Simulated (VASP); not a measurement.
# RaS (F-43m) in VASP: single point with PBE

Aim: the single point of RaS with PBE.

All numbers are computed with VASP 6.6.1; they aren't measurements. Logs are shortened: lines on timing, memory, paths and dates and some standing lists are left out, and cuts for length are marked.

## (1) The cell of the first run

Symmetry: F-43m, No. 216, cubic system. The conventional cell has a = 7.242 Å, b = 7.242 Å, c = 7.242 Å, α = 90.00°, β = 90.00°, γ = 90.00°. Ra (site symmetry -43m) has 4 S at 3.14 Å within 4.1 Å. Within 4.1 Å of S (site symmetry -43m) lie 4 Ra at 3.14 Å.

## (2) Single point, PBE

File POSCAR:

```
RaS
1.0
    0.0000000000      3.6209405838      3.6209405838
    3.6209405838      0.0000000000      3.6209405838
    3.6209405838      3.6209405838      0.0000000000
Ra S
1 1
Direct
    0.0000000000      0.0000000000      0.0000000000
    0.2500000000      0.2500000000      0.2500000000
```

File INCAR.step1:

```
PREC = Accurate ; ENCUT = 520
EDIFF = 1E-7 ; ISMEAR = 0
SIGMA = 0.05 ; LREAL = False
LASPH = True ; NELM = 100
ALGO = Normal ; ISIF = 2
LWAVE = False ; LCHARG = True
GGA = PE ; NBANDS = 15
```

File KPOINTS.step1:

```
Automatic mesh
0
Gamma
  8 8 8
```

File INCAR.step2:

```
PREC = Accurate ; ENCUT = 520
EDIFF = 1E-7 ; ISMEAR = -5
SIGMA = 0.05 ; LREAL = False
LASPH = True ; NELM = 100
ALGO = Normal ; ISIF = 2
LWAVE = False ; LCHARG = False
GGA = PE ; LORBIT = 11
NEDOS = 2001 ; ICHARG = 11
```

File KPOINTS.step2:

```
Automatic mesh
0
Gamma
  12 12 12
```

Potentials or basis: VASP PAW PBE potentials, release 64 (Ra_sv, S).

The run is started by

```
cat potpaw_PBE.64/Ra_sv/POTCAR potpaw_PBE.64/S/POTCAR > POTCAR
cp INCAR.step1 INCAR
cp KPOINTS.step1 KPOINTS
mpirun -np 1 vasp_std > vasp.out
cp INCAR.step2 INCAR
cp KPOINTS.step2 KPOINTS
mpirun -np 1 vasp_std > vasp.out
```

OUTCAR:

```text
PREC = Accurate
   ENCUT = 520
   EDIFF = 1E-7
   ISMEAR = -5
   LREAL = False
   LASPH = True
   NELM = 100
   ISIF = 2
   GGA = PE
   LORBIT = 11
   ICHARG = 11

 ion  position               nearest neighbor table
   1  0.000  0.000  0.000-   2 3.14   2 3.14   2 3.14   2 3.14
   2  0.250  0.250  0.250-   1 3.14   1 3.14   1 3.14   1 3.14

  LATTYP: Found a face centered cubic cell.
 ALAT       =     7.2418811676

  Lattice vectors:

 A1 = (   0.0000000000,   3.6209405838,   3.6209405838)
 A2 = (   3.6209405838,   0.0000000000,   3.6209405838)
 A3 = (   3.6209405838,   3.6209405838,   0.0000000000)

Analysis of symmetry for initial positions (statically):
=====================================================================
 Subroutine PRICEL returns:
 Original cell was already a primitive cell.

 Routine SETGRP: Setting up the symmetry group for a
 face centered cubic supercell.

 Subroutine GETGRP returns: Found 24 space group operations
 (whereof 24 operations were pure point group operations)
 out of a pool of 48 trial point group operations.

The static configuration has the point symmetry T_d .

Analysis of symmetry for dynamics (positions and initial velocities):
=====================================================================
 Subroutine PRICEL returns:
 Original cell was already a primitive cell.

 Routine SETGRP: Setting up the symmetry group for a
 face centered cubic supercell.

 Subroutine GETGRP returns: Found 24 space group operations
 (whereof 24 operations were pure point group operations)
 out of a pool of 48 trial point group operations.

The dynamic configuration has the point symmetry T_d .

 Subroutine INISYM returns: Found 24 space group operations
 (whereof 24 operations are pure point group operations),
 and found     1 'primitive' translations

----------------------------------------------------------------------------------------

                                     Primitive cell

  volume of cell :      94.9498

  direct lattice vectors                    reciprocal lattice vectors
     0.000000000  3.620940584  3.620940584    -0.138085668  0.138085668  0.138085668
     3.620940584  0.000000000  3.620940584     0.138085668 -0.138085668  0.138085668
     3.620940584  3.620940584  0.000000000     0.138085668  0.138085668 -0.138085668

  length of vectors
     5.120783282  5.120783282  5.120783282     0.239171393  0.239171393  0.239171393

  position of ions in fractional coordinates (direct lattice)
     0.000000000  0.000000000  0.000000000
     0.250000000  0.250000000  0.250000000

  ion indices of the primitive-cell ions
   primitive index   ion index
                 1           1
                 2           2

----------------------------------------------------------------------------------------

 KPOINTS: Automatic mesh

Automatic generation of k-mesh.
 Grid dimensions read from file:
 generate k-points for:   12   12   12

 Generating k-lattice:

  Cartesian coordinates                     Fractional coordinates (reciprocal lattice)
    -0.011507139  0.011507139  0.011507139     0.083333333  0.000000000  0.000000000
     0.011507139 -0.011507139  0.011507139     0.000000000  0.083333333  0.000000000
     0.011507139  0.011507139 -0.011507139     0.000000000  0.000000000  0.083333333

  Length of vectors
     0.019930949  0.019930949  0.019930949

  Shift w.r.t. Gamma in fractional coordinates (k-lattice)
     0.000000000  0.000000000  0.000000000

 TETIRR: Found    247 inequivalent tetrahedra from    10368

 Subroutine IBZKPT returns following result:
 ===========================================

 Found     72 irreducible k-points:

 Following reciprocal coordinates:
            Coordinates               Weight
  0.000000  0.000000  0.000000      1.000000
  0.083333  0.000000  0.000000      8.000000
  0.166667  0.000000  0.000000      8.000000
  0.250000  0.000000  0.000000      8.000000
  0.333333  0.000000  0.000000      8.000000
  0.416667  0.000000  0.000000      8.000000
[... 16 lines left out ...]
  0.500000  0.166667  0.000000     24.000000
 -0.416667  0.166667  0.000000     24.000000
 [... further k-points ...]
   k-points           NKPTS =     72   k-points in BZ     NKDIM =     72   number of bands    NBANDS=     12
   number of dos      NEDOS =   2001   number of ions     NIONS =      2
   total plane-waves  NPLWV =  64000
   dimension x,y,z NGX =    40 NGY =   40 NGZ =   40
   dimension x,y,z NGXF=    80 NGYF=   80 NGZF=   80
   ions per type =               1   1
   NGX,Y,Z   is equivalent  to a cutoff of  12.99, 12.99, 12.99 a.u.
   NGXF,Y,Z  is equivalent  to a cutoff of  25.97, 25.97, 25.97 a.u.
 SYSTEM =  unknown system
   PREC   = accura    normal or accurate (medium, high low for compatibility)
   ISTART =      0    job   : 0-new  1-cont  2-samecut
   ICHARG =     11    charge: 1-file 2-atom 10-const
   ISPIN  =      1    spin polarized calculation?
   LNONCOLLINEAR =      F non collinear calculations
   LSORBIT =      F    spin-orbit coupling
   LASPH  =      T    aspherical Exc in radial PAW
   ENCUT  =  520.0 eV  38.22 Ry    6.18 a.u.   9.52  9.52  9.52*2*pi/ulx,y,z
   NELM   =    100;   NELMIN=  2; NELMDL=  0     # of ELM steps
   EDIFF  = 0.1E-06   stopping-criterion for ELM
   LREAL  =      F    real-space projection
   EDIFFG = 0.1E-05   stopping-criterion for IOM
   NSW    =      0    number of steps for IOM
   IBRION =     -1    ionic relax: 0-MD 1-quasi-New 2-CG
   NFREE  =      0    steps in history (QN), initial steepest desc. (CG)
   ISIF   =      2    stress and relaxation
   ISYM   =      2    0-nonsym 1-usesym 2-fastsym
   POTIM  = 0.5000    time-step for ionic-motion
   TEBEG  =    0.0;   TEEND  =   0.0 temperature during run
   PSTRESS=    0.0 pullay stress
   NELECT =      16.0000    total number of electrons
   NUPDOWN=      -1.0000    fix difference up-down
   EMIN   =  10.00;   EMAX   =-10.00  energy-range for DOS
   EFERMI =   0.00;   METHOD = LEGACY
   ISMEAR =    -5;   SIGMA  =   0.05  broadening in eV -4-tet -1-fermi 0-gaus
   EFERMI_NEDOS =   21; number of points for ismear=-14 and -15
   IALGO  =     38    algorithm
   IMIX   =      4    mixing-type and parameters
     AMIX     =   0.40;   BMIX     =  1.00
     AMIX_MAG =   1.60;   BMIX_MAG =  1.00
  volume/ion in A,a.u.               =      47.47       320.38
  Fermi-wavevector in a.u.,A,eV,Ry     =   0.904239  1.708765 11.124789  0.817649
  Thomas-Fermi vector in A             =   2.027662
   LORBIT       =     11    0 simple, 1 ext, 2 COOP (PROOUT), +10 PAW based schemes
   GGA     = PE    functional components
   LHFCALC =     F    Hartree Fock is set to
   AEXX    =    0.0000 exact exchange contribution
   IVDW    =     0    specifies the selected vdW correction
   LEPSILON=     F    determine dielectric tensor
   LRPA    =     F    only Hartree local field effects (RPA)
 non-spin polarized calculation
 Fermi weights with tetrahedron method with Bloechl corrections
  energy-cutoff  :      520.00
  volume of cell :       94.95
 maximum number of plane-waves:      2637
 NGX is ok and might be reduce to    40

 number of electron      16.0000001 magnetization

 Free energy of the ion-electron system (eV)
  ---------------------------------------------------
  ext. energy  EPLUGINS =         0.00000000
  ---------------------------------------------------
  free energy    TOTEN  =        -8.93248680 eV

  energy without entropy =       -8.93248680  energy(sigma->0) =       -8.93248680

 E-fermi :   0.6071     XC(G=0):  -7.1810

 val. band max:        0.6064691971   @ k =   0.5000   0.5000   0.0000
 cond. band min:       2.7725196692   @ k =   0.0000   0.0000   0.0000
 fundamental gap:      2.1660504721
 Fermi energy:         0.6071120015

 k-point     1 :       0.0000    0.0000    0.0000
  band No.  band energies     occupation
      1     -27.5219      2.00000
      2      -9.3825      2.00000
      3      -9.2647      2.00000
      4      -9.2647      2.00000
      5      -9.2647      2.00000
      6      -0.0911      2.00000
      7      -0.0911      2.00000
      8      -0.0911      2.00000
      9       2.7725      0.00000
     10       5.9509      0.00000
     11       5.9509      0.00000
     12       7.3018      0.00000

 k-point     2 :       0.0833    0.0000    0.0000
  band No.  band energies     occupation
      1     -27.5213      2.00000
      2      -9.6159      2.00000
      3      -9.2682      2.00000
      4      -9.2682      2.00000
      5      -9.0292      2.00000
      6      -0.1240      2.00000
      7      -0.0722      2.00000
      8      -0.0722      2.00000
      9       2.9390      0.00000
     10       5.8478      0.00000
     11       5.8478      0.00000
     12       7.2098      0.00000

 k-point     3 :       0.1667    0.0000    0.0000
  band No.  band energies     occupation
      1     -27.5198      2.00000
      2      -9.8762      2.00000
      3      -9.2777      2.00000
      4      -9.2777      2.00000
      5      -8.7644      2.00000
      6      -0.1801      2.00000
      7      -0.0213      2.00000
      8      -0.0213      2.00000
      9       3.3697      0.00000
     10       5.6841      0.00000
     11       5.6841      0.00000
     12       7.0152      0.00000

 k-point     4 :       0.2500    0.0000    0.0000
  band No.  band energies     occupation
      1     -27.5178      2.00000
      2     -10.0978      2.00000
      3      -9.2907      2.00000
      4      -9.2907      2.00000
      5      -8.5396      2.00000
      6      -0.1939      2.00000
      7       0.0461      2.00000
      8       0.0461      2.00000
      9       3.9096      0.00000
     10       5.6107      0.00000
     11       5.6107      0.00000
     12       6.7958      0.00000

 k-point     5 :       0.3333    0.0000    0.0000
  band No.  band energies     occupation
      1     -27.5157      2.00000
      2     -10.2656      2.00000
      3      -9.3036      2.00000
      4      -9.3036      2.00000
      5      -8.3719      2.00000
      6      -0.1465      2.00000
      7       0.1107      2.00000
      8       0.1107      2.00000
      9       4.3835      0.00000
     10       5.6742      0.00000
     11       5.6742      0.00000
     12       6.3327      0.00000
[... 228 lines left out ...]
      1     -27.5158      2.00000
      2     -10.2446      2.00000
      3      -9.3372      2.00000
      4      -9.3262      2.00000
      5      -8.3303      2.00000
      6      -0.3517      2.00000
      7       0.1984      2.00000
      8       0.2163      2.00000
      9       4.3800      0.00000
     10       4.8928      0.00000
     11       6.2683      0.00000
     12       6.8972      0.00000

 k-point    22 :       0.4167    0.1667    0.0000
  band No.  band energies     occupation
      1     -27.5141      2.00000
      2     -10.3561      2.00000
      3      -9.3638      2.00000
      4      -9.3347      2.00000
      5      -8.2046      2.00000
      6      -0.2736      2.00000
      7       0.2403      2.00000
      8       0.2652      2.00000
      9       4.5514      0.00000
     10       5.0758      0.00000
     11       6.2938      0.00000
     12       6.4594      0.00000

 k-point    23 :       0.5000    0.1667    0.0000
  band No.  band energies     occupation
      1     -27.5131      2.00000
      2     -10.4183      2.00000
      3      -9.3862      2.00000
      4      -9.3357      2.00000
      5      -8.1329      2.00000
      6      -0.1741      2.00000
      7       0.2494      2.00000
      8       0.2775      2.00000
      9       4.5685      0.00000
     10       5.2468      0.00000
     11       6.1256      0.00000
     12       6.3088      0.00000

 k-point    24 :      -0.4167    0.1667    0.0000
  band No.  band energies     occupation
      1     -27.5129      2.00000
      2     -10.4251      2.00000
      3      -9.3976      2.00000
      4      -9.3291      2.00000
      5      -8.1233      2.00000
      6      -0.1148      2.00000
      7       0.2308      2.00000
      8       0.2516      2.00000
      9       4.5625      0.00000
     10       5.4389      0.00000
     11       5.7763      0.00000
     12       6.3220      0.00000

 [... further k-points ...]

------------------------ aborting loop because EDIFF is reached ----------------------------------------

  FORCE on cell =-STRESS in cart. coord.  units (eV):
  Direction    XX          YY          ZZ          XY          YZ          ZX
  --------------------------------------------------------------------------------------
  -------------------------------------------------------------------------------------
  Total       -0.0145541     -0.0145541     -0.0145541     -0.0000000     -0.0000000      0.0000000
  in kB       -0.2455850     -0.2455850     -0.2455850     -0.0000000     -0.0000000      0.0000000
  external PRESSURE =      -0.2455850 kB  Pullay stress =       0.0000000 kB

 VOLUME and BASIS-vectors are now :
 -----------------------------------------------------------------------------
  energy-cutoff  :      520.00
  volume of cell :       94.95
      direct lattice vectors                 reciprocal lattice vectors
     0.000000000  3.620940584  3.620940584    -0.138085668  0.138085668  0.138085668
     3.620940584  0.000000000  3.620940584     0.138085668 -0.138085668  0.138085668
     3.620940584  3.620940584  0.000000000     0.138085668  0.138085668 -0.138085668

 POSITION                                       TOTAL-FORCE (eV/Angst)
 -----------------------------------------------------------------------------------
      0.00000      0.00000      0.00000         0.000000      0.000000      0.000000
      1.81047      1.81047      1.81047        -0.000000     -0.000000     -0.000000
 -----------------------------------------------------------------------------------
    total drift:                                0.000000      0.000000      0.000000

  FREE ENERGIE OF THE ION-ELECTRON SYSTEM (eV)
  ---------------------------------------------------
  free  energy   TOTEN  =        -8.9324867984 eV

  energy  without entropy=       -8.9324867984  energy(sigma->0) =       -8.93248680

 total charge

# of ion       s       p       d       f       tot
--------------------------------------------------
    1        1.987   5.287   0.196   0.032   7.502
    2        1.323   2.418   0.000   0.000   3.741
--------------------------------------------------
tot          3.310   7.705   0.196   0.032  11.243
```

Run time: 2 min. Hardware: 1 thread of Intel Xeon Platinum 8488C (Sapphire Rapids), shared host; peak memory 0.31 GiB.

Results:

```yaml
Valence_electrons_inside_the_program's_atomic_spheres: Ra 7.50; S 3.74
```

Levels at points of the mesh, in eV from the valence-band top:
```csv
k point,band 5,band 6,band 7,band 8,band 9,band 10,band 11,band 12
"(0.00, 0.00, 0.00)",-9.87,-0.70,-0.70,-0.70,2.17,5.34,5.34,6.70
"(0.50, 0.00, 0.00)",-8.84,-0.65,-0.43,-0.43,4.22,4.91,5.36,5.36
"(0.50, 0.50, 0.00)",-8.59,-1.19,0.00,0.00,3.53,4.41,6.60,6.60
```

Caveat: spin-orbit coupling is left out, which moves the levels of the heavy elements.
